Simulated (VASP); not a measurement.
# ZnO: single point with PBE

The system is ZnO, a slab with vacuum.

```
CELL_PARAMETERS angstrom
3.19900 0.00000 0.00000
-1.59950 2.77042 0.00000
0.00000 0.00000 28.00000
ATOMIC_POSITIONS crystal
Zn 0.33333 0.66667 0.50000
O 0.66667 0.33333 0.50000
```

| Property | Result |
| --- | --- |
| Program | VASP 6.6.1 |
| Task | single point |
| Functional | PBE |
| Potentials or basis | VASP PAW PBE potentials, release 64 (Zn, O) |
| Cutoff | 520 eV |
| k mesh | 9 × 9 × 1 |
| Occupations | gaussian, width 0.02 eV |
| Spin | no spin polarisation |

The band gap on the k mesh is 1.66 eV.

Levels at points of the mesh, in eV from the valence-band top:
```csv
k point,band 6,band 7,band 8,band 9,band 10,band 11,band 12,band 13
"(0.00, 0.00, 0.00)",-4.91,-3.05,0.00,0.00,1.66,4.19,4.83,5.11
```

Wall time 73 s on 1 thread of Intel Xeon 8481C, with other jobs on the host, peak memory 0.35 GiB.
